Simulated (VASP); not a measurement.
# ScAlN2 (R-3m) in VASP: a series of runs

The runs below take ScAlN2 through single point, with r2SCAN.

Everything below comes from runs of VASP 6.6.1. Logs are shortened: lines on timing, memory, paths and dates and some standing lists are left out, and cuts for length are marked.

## 1. The cell of the first run

The structure is trigonal, space group R-3m (No. 166). Conventional cell: a = 3.067 Å, b = 3.067 Å, c = 14.892 Å, α = 90.00°, β = 90.00°, γ = 120.00°. Sc (site symmetry -3m) has 6 N at 2.22 Å within 2.9 Å. Within 2.8 Å of Al (site symmetry -3m) lie 6 N at 2.11 Å. Within 2.8 Å of N (site symmetry 3m) lie 3 Al at 2.11 Å and 3 Sc at 2.22 Å.

## 2. Single point, r2SCAN (volume changed by +3%)

Input file POSCAR:

```
ScAlN2
1.0
    1.5335008295      0.8853671167      4.9640571603
   -1.5335008295      0.8853671167      4.9640571603
    0.0000000000     -1.7707342334      4.9640571603
Sc Al N
1 1 2
Direct
    1.0000000000      0.0000000000      0.0000000000
    0.5000000000      0.5000000000      0.5000000000
    0.2433103314      0.2433103314      0.2433103314
    0.7566896686      0.7566896686      0.7566896686
```

Input file INCAR.step1:

```
PREC     = Accurate       # precision mode
ENCUT    = 520            # plane-wave cutoff, eV
ISMEAR   = 0              # smearing method
SIGMA    = 0.01           # smearing width, eV
LREAL    = F              # projectors in reciprocal space
LASPH    = T              # aspherical terms in the spheres
NELM     = 60             # most SCF steps
NBANDS   = 20             # bands
GGA      = PE             # functional
ALGO     = Normal         # electronic algorithm
EDIFF    = 1E-4           # SCF threshold, eV
LWAVE    = T              # write WAVECAR
LCHARG   = F              # write CHGCAR
```

Input file INCAR.step2:

```
PREC     = Accurate       # precision mode
ENCUT    = 520            # plane-wave cutoff, eV
EDIFF    = 1E-6           # SCF threshold, eV
ISMEAR   = 0              # smearing method
SIGMA    = 0.01           # smearing width, eV
LREAL    = F              # projectors in reciprocal space
LASPH    = T              # aspherical terms in the spheres
NELM     = 60             # most SCF steps
ALGO     = Normal         # electronic algorithm
ISIF     = 2              # what is computed and relaxed
LWAVE    = F              # write WAVECAR
LCHARG   = F              # write CHGCAR
METAGGA  = R2SCAN         # meta-GGA
LMIXTAU  = T            
NBANDS   = 20             # bands
ISTART   = 1
```

Input file KPOINTS:

```
regular mesh
0
Gamma
  8 8 8
```

Potentials or basis: VASP PAW PBE potentials, release 64 (Sc_sv, Al, N).

On the command line:

```console
$ cat potpaw_PBE.64/Sc_sv/POTCAR potpaw_PBE.64/Al/POTCAR potpaw_PBE.64/N/POTCAR > POTCAR
$ cp INCAR.step1 INCAR
$ mpirun -np 1 vasp_std > vasp.out
$ cp INCAR.step2 INCAR
$ mpirun -np 1 vasp_std > vasp.out
```

OUTCAR:

```text
PREC = Accurate
   ENCUT = 520
   EDIFF = 1E-6
   ISMEAR = 0
   LREAL = F
   LASPH = T
   NELM = 60
   ISIF = 2
   METAGGA = R2SCAN
   ISTART = 1

 ion  position               nearest neighbor table
   1  0.000  0.000  0.000-   4 2.22   3 2.22   4 2.22   4 2.22   3 2.22   3 2.22   2 3.05   2 3.05
                             2 3.05   2 3.05   2 3.05   2 3.05
   2  0.500  0.500  0.500-   3 2.11   4 2.11   3 2.11   3 2.11   4 2.11   4 2.11   1 3.05   1 3.05
                             1 3.05   1 3.05   1 3.05   1 3.05
   3  0.243  0.243  0.243-   2 2.11   2 2.11   2 2.11   1 2.22   1 2.22   1 2.22
   4  0.757  0.757  0.757-   2 2.11   2 2.11   2 2.11   1 2.22   1 2.22   1 2.22

  LATTYP: Found a trigonal (rhomboedric) cell.
 ALAT       =     5.2704234380
 COS(alpha) =     0.8306804879

  Lattice vectors:

 A1 = (   1.5335008295,   0.8853671167,   4.9640571603)
 A2 = (  -1.5335008295,   0.8853671167,   4.9640571603)
 A3 = (   0.0000000000,  -1.7707342334,   4.9640571603)

Analysis of symmetry for initial positions (statically):
=====================================================================
 Subroutine PRICEL returns:
 Original cell was already a primitive cell.

 Routine SETGRP: Setting up the symmetry group for a
 trigonal (rhombohedral) supercell.

 Subroutine GETGRP returns: Found 12 space group operations
 (whereof 12 operations were pure point group operations)
 out of a pool of 12 trial point group operations.

The static configuration has the point symmetry D_3d.

Analysis of symmetry for dynamics (positions and initial velocities):
=====================================================================
 Subroutine PRICEL returns:
 Original cell was already a primitive cell.

 Routine SETGRP: Setting up the symmetry group for a
 trigonal (rhombohedral) supercell.

 Subroutine GETGRP returns: Found 12 space group operations
 (whereof 12 operations were pure point group operations)
 out of a pool of 12 trial point group operations.

The dynamic configuration has the point symmetry D_3d.

 Subroutine INISYM returns: Found 12 space group operations
 (whereof 12 operations are pure point group operations),
 and found     1 'primitive' translations

----------------------------------------------------------------------------------------

                                     Primitive cell

  volume of cell :      40.4385

  direct lattice vectors                    reciprocal lattice vectors
     1.533500830  0.885367117  4.964057160     0.326051340  0.188245829  0.067149375
    -1.533500830  0.885367117  4.964057160    -0.326051340  0.188245829  0.067149375
     0.000000000 -1.770734233  4.964057160     0.000000000 -0.376491658  0.067149375

  length of vectors
     5.270423438  5.270423438  5.270423438     0.382433009  0.382433009  0.382433009

  position of ions in fractional coordinates (direct lattice)
     0.000000000  0.000000000  0.000000000
     0.500000000  0.500000000  0.500000000
     0.243310331  0.243310331  0.243310331
     0.756689669  0.756689669  0.756689669

  ion indices of the primitive-cell ions
   primitive index   ion index
                 1           1
                 2           2
                 3           3
                 4           4

----------------------------------------------------------------------------------------

 KPOINTS: regular mesh

Automatic generation of k-mesh.
 Grid dimensions read from file:
 generate k-points for:    8    8    8

 Generating k-lattice:

  Cartesian coordinates                     Fractional coordinates (reciprocal lattice)
     0.040756417  0.023530729  0.008393672     0.125000000  0.000000000  0.000000000
    -0.040756417  0.023530729  0.008393672     0.000000000  0.125000000  0.000000000
     0.000000000 -0.047061457  0.008393672     0.000000000  0.000000000  0.125000000

  Length of vectors
     0.047804126  0.047804126  0.047804126

  Shift w.r.t. Gamma in fractional coordinates (k-lattice)
     0.000000000  0.000000000  0.000000000

 Subroutine IBZKPT returns following result:
 ===========================================

 Found     65 irreducible k-points:

 Following reciprocal coordinates:
            Coordinates               Weight
  0.000000  0.000000  0.000000      1.000000
  0.125000  0.000000  0.000000      6.000000
  0.250000  0.000000  0.000000      6.000000
  0.375000 -0.000000 -0.000000      6.000000
  0.500000  0.000000  0.000000      3.000000
  0.125000  0.125000  0.000000      6.000000
[... 16 lines left out ...]
  0.250000  0.125000  0.125000      6.000000
  0.375000  0.125000  0.125000      6.000000
 [... further k-points ...]
   k-points           NKPTS =     65   k-points in BZ     NKDIM =     65   number of bands    NBANDS=     20
   number of dos      NEDOS =    301   number of ions     NIONS =      4
   total plane-waves  NPLWV =  64000
   dimension x,y,z NGX =    40 NGY =   40 NGZ =   40
   dimension x,y,z NGXF=    80 NGYF=   80 NGZF=   80
   ions per type =               1   1   2
   NGX,Y,Z   is equivalent  to a cutoff of  12.62, 12.62, 12.62 a.u.
   NGXF,Y,Z  is equivalent  to a cutoff of  25.23, 25.23, 25.23 a.u.
 SYSTEM =  unknown system
   PREC   = accura    normal or accurate (medium, high low for compatibility)
   ISTART =      1    job   : 0-new  1-cont  2-samecut
   ICHARG =      0    charge: 1-file 2-atom 10-const
   ISPIN  =      1    spin polarized calculation?
   LNONCOLLINEAR =      F non collinear calculations
   LSORBIT =      F    spin-orbit coupling
   LASPH  =      T    aspherical Exc in radial PAW
   ENCUT  =  520.0 eV  38.22 Ry    6.18 a.u.   9.80  9.80  9.80*2*pi/ulx,y,z
   NELM   =     60;   NELMIN=  2; NELMDL=  0     # of ELM steps
   EDIFF  = 0.1E-05   stopping-criterion for ELM
   LREAL  =      F    real-space projection
   EDIFFG = 0.1E-04   stopping-criterion for IOM
   NSW    =      0    number of steps for IOM
   IBRION =     -1    ionic relax: 0-MD 1-quasi-New 2-CG
   NFREE  =      0    steps in history (QN), initial steepest desc. (CG)
   ISIF   =      2    stress and relaxation
   ISYM   =      2    0-nonsym 1-usesym 2-fastsym
   POTIM  = 0.5000    time-step for ionic-motion
   TEBEG  =    0.0;   TEEND  =   0.0 temperature during run
   PSTRESS=    0.0 pullay stress
   NELECT =      24.0000    total number of electrons
   NUPDOWN=      -1.0000    fix difference up-down
   EMIN   =  10.00;   EMAX   =-10.00  energy-range for DOS
   EFERMI =   0.00;   METHOD = LEGACY
   ISMEAR =     0;   SIGMA  =   0.01  broadening in eV -4-tet -1-fermi 0-gaus
   EFERMI_NEDOS =   21; number of points for ismear=-14 and -15
   IALGO  =     38    algorithm
   IMIX   =      4    mixing-type and parameters
     AMIX     =   0.40;   BMIX     =  1.00
     AMIX_MAG =   1.60;   BMIX_MAG =  1.00
  volume/ion in A,a.u.               =      10.11        68.22
  Fermi-wavevector in a.u.,A,eV,Ry     =   1.375773  2.599834 25.752444  1.892751
  Thomas-Fermi vector in A             =   2.501078
   LORBIT       =      0    0 simple, 1 ext, 2 COOP (PROOUT), +10 PAW based schemes
   METAGGA = R2SCAN    functional components
   LHFCALC =     F    Hartree Fock is set to
   AEXX    =    0.0000 exact exchange contribution
   IVDW    =     0    specifies the selected vdW correction
   LEPSILON=     F    determine dielectric tensor
   LRPA    =     F    only Hartree local field effects (RPA)
 non-spin polarized calculation
 Gauss-broadening in eV      SIGMA  =   0.01
  energy-cutoff  :      520.00
  volume of cell :       40.44
 maximum number of plane-waves:      1099
   NGX = 19   NGY = 19   NGZ = 19

 number of electron      24.0000000 magnetization

 Free energy of the ion-electron system (eV)
  ---------------------------------------------------
  ext. energy  EPLUGINS =         0.00000000
  ---------------------------------------------------
  free energy    TOTEN  =       -43.35839243 eV

  energy without entropy =      -43.35839243  energy(sigma->0) =      -43.35839243

 E-fermi :   7.3136     XC(G=0): -12.6287

 val. band max:        7.2373868578   @ k =   0.0000   0.0000   0.0000
 cond. band min:       8.4561858780   @ k =   0.5000   0.5000   0.0000
 fundamental gap:      1.2187990202
 Fermi energy:         7.3136355916

 k-point     1 :       0.0000    0.0000    0.0000
  band No.  band energies     occupation
      1     -43.1429      2.00000
      2     -20.9819      2.00000
      3     -20.5470      2.00000
      4     -20.5470      2.00000
      5      -9.3073      2.00000
      6      -6.5480      2.00000
[... 12 lines left out ...]
     19      13.5449      0.00000
     20      19.1960      0.00000

 k-point     2 :       0.1250    0.0000    0.0000
  band No.  band energies     occupation
      1     -43.1290      2.00000
      2     -20.9545      2.00000
      3     -20.6529      2.00000
      4     -20.5680      2.00000
      5      -9.0508      2.00000
      6      -6.5574      2.00000
[... 12 lines left out ...]
     19      14.8924      0.00000
     20      18.3419      0.00000

 k-point     3 :       0.2500    0.0000    0.0000
  band No.  band energies     occupation
      1     -43.0953      2.00000
      2     -20.9086      2.00000
      3     -20.8790      2.00000
      4     -20.6183      2.00000
      5      -8.3875      2.00000
      6      -6.5456      2.00000
[... 12 lines left out ...]
     19      16.3063      0.00000
     20      18.0585      0.00000

 k-point     4 :       0.3750   -0.0000   -0.0000
  band No.  band energies     occupation
      1     -43.0614      2.00000
      2     -21.1382      2.00000
      3     -20.8176      2.00000
      4     -20.6681      2.00000
      5      -7.6584      2.00000
      6      -6.4450      2.00000
[... 429 lines left out ...]
 k-point    23 :       0.2500    0.1250    0.1250
  band No.  band energies     occupation
      1     -43.1290      2.00000
      2     -20.9575      2.00000
      3     -20.6529      2.00000
      4     -20.5680      2.00000
      5      -8.9451      2.00000
      6      -6.7214      2.00000
[... 12 lines left out ...]
     19      15.0310      0.00000
     20      18.6613      0.00000

 k-point    24 :       0.3750    0.1250    0.1250
  band No.  band energies     occupation
      1     -43.0953      2.00000
      2     -20.9086      2.00000
      3     -20.8815      2.00000
      4     -20.6183      2.00000
      5      -8.3182      2.00000
      6      -6.6173      2.00000
[... 12 lines left out ...]
     19      16.7290      0.00000
     20      18.2225      0.00000

 [... further k-points ...]
[... 5 lines left out ...]
  --------------------------------------------------------------------------------------
  -------------------------------------------------------------------------------------
  Total       -1.4892580     -1.4892580     -1.4514371      0.0000000      0.0000000      0.0000000
  in kB      -59.0044968    -59.0044968    -57.5060301      0.0000000      0.0000000      0.0000000
  external PRESSURE =     -58.5050079 kB  Pullay stress =       0.0000000 kB

 VOLUME and BASIS-vectors are now :
 -----------------------------------------------------------------------------
  energy-cutoff  :      520.00
  volume of cell :       40.44
      direct lattice vectors                 reciprocal lattice vectors
     1.533500830  0.885367117  4.964057160     0.326051340  0.188245829  0.067149375
    -1.533500830  0.885367117  4.964057160    -0.326051340  0.188245829  0.067149375
     0.000000000 -1.770734233  4.964057160     0.000000000 -0.376491658  0.067149375

 POSITION                                       TOTAL-FORCE (eV/Angst)
 -----------------------------------------------------------------------------------
      0.00000      0.00000      0.00000        -0.000000     -0.000000      0.000000
      0.00000      0.00000      7.44609         0.000000      0.000000      0.000000
      0.00000      0.00000      3.62342         0.000000      0.000000     -0.059762
      0.00000      0.00000     11.26875         0.000000     -0.000000      0.059762
 -----------------------------------------------------------------------------------
    total drift:                                0.000000      0.000000      0.000000

  FREE ENERGIE OF THE ION-ELECTRON SYSTEM (eV)
  ---------------------------------------------------
  free  energy   TOTEN  =       -43.3583924334 eV

  energy  without entropy=      -43.3583924334  energy(sigma->0) =      -43.35839243
```

Run time: 7.8 min. Hardware: 1 thread of Intel Xeon 6975P-C, shared host; peak memory 0.29 GiB.

Results:

| Item | Value |
| --- | --- |
| Free energy | -43.3584 eV |
| Pressure | -5.9 GPa |
| Largest force | 0.060 eV/Å |
| Band gap on the k mesh | 1.22 eV, indirect (least direct gap 3.09 eV) |

Forces on the atoms (eV/Å):
```
Sc   0.000  0.000  0.000
Al   0.000  0.000  0.000
N    0.000  0.000 -0.060
N    0.000  0.000  0.060
```

Caveat: the PAW data sets were made with another functional, which shifts forces and pressure a little. A k mesh can miss the band edges.

## 3. Single point, r2SCAN (volume changed by +6%)

Input file POSCAR:

```
ScAlN2
1.0
    1.5482469344      0.8938807843      5.0117914074
   -1.5482469344      0.8938807843      5.0117914074
    0.0000000000     -1.7877615687      5.0117914074
Sc Al N
1 1 2
Direct
    1.0000000000      0.0000000000      0.0000000000
    0.5000000000      0.5000000000      0.5000000000
    0.2433103314      0.2433103314      0.2433103314
    0.7566896686      0.7566896686      0.7566896686
```

Input file INCAR.step1:

```
PREC = Accurate ; ENCUT = 520
ISMEAR = 0 ; SIGMA = 0.01
LREAL = F ; LASPH = T
NELM = 100 ; NBANDS = 20
GGA = PE ; ALGO = Normal
EDIFF = 1E-4 ; LWAVE = T
LCHARG = F
```

Input file INCAR.step2:

```
PREC = Accurate ; ENCUT = 520
EDIFF = 1E-7 ; ISMEAR = 0
SIGMA = 0.01 ; LREAL = F
LASPH = T ; NELM = 100
ALGO = Normal ; ISIF = 2
LWAVE = F ; LCHARG = F
METAGGA = R2SCAN ; LMIXTAU = T
NBANDS = 20 ; ISTART = 1
```

Input file KPOINTS:

```
Automatic mesh
0
Gamma
  8 8 8
```

Potentials or basis: VASP PAW PBE potentials, release 64 (Sc_sv, Al, N).

On the command line:

```console
$ cat potpaw_PBE.64/Sc_sv/POTCAR potpaw_PBE.64/Al/POTCAR potpaw_PBE.64/N/POTCAR > POTCAR
$ cp INCAR.step1 INCAR
$ mpirun -np 1 vasp_std > vasp.out
$ cp INCAR.step2 INCAR
$ mpirun -np 1 vasp_std > vasp.out
```

Run time: 8.6 min. Hardware: 1 thread of Intel Xeon 6975P-C, shared host; peak memory 0.29 GiB.

Results (log left out):

```
Free energy            : -43.2949 eV
Pressure               : -11.7 GPa
Largest force          : 0.003 eV/Å
Band gap on the k mesh : 1.26 eV, indirect (least direct gap 3.09 eV)
```

Forces in eV/Å, atoms in the order of the input:
```
Sc   0.000  0.000  0.000
Al   0.000  0.000  0.000
N    0.000  0.000 -0.003
N    0.000  0.000  0.003
```

Stress tensor (GPa, compression positive):
```
-11.71   0.00   0.00
  0.00 -11.71   0.00
  0.00   0.00 -11.62
```

Levels at points of the mesh, in eV from the valence-band top:
| k point | band 8 | band 9 | band 10 | band 11 | band 12 | band 13 | band 14 | band 15 | band 16 | band 17 |
| --- | --- | --- | --- | --- | --- | --- | --- | --- | --- | --- |
| (0.00, 0.00, 0.00) | -2.22 | -2.22 | -0.32 | -0.32 | 0.00 | 3.34 | 3.53 | 3.53 | 5.15 | 5.65 |
| (0.50, 0.00, 0.00) | -5.63 | -3.83 | -3.05 | -1.80 | -1.08 | 2.46 | 5.45 | 5.62 | 5.92 | 6.59 |
| (0.50, 0.50, 0.00) | -5.08 | -2.22 | -2.16 | -2.15 | -1.83 | 1.26 | 5.14 | 5.44 | 6.60 | 6.96 |
| (0.50, 0.50, 0.50) | -3.07 | -1.84 | -1.84 | -0.89 | -0.89 | 3.31 | 3.68 | 3.68 | 5.59 | 5.59 |

Caveat: the PAW data sets were made with another functional, which shifts forces and pressure a little.
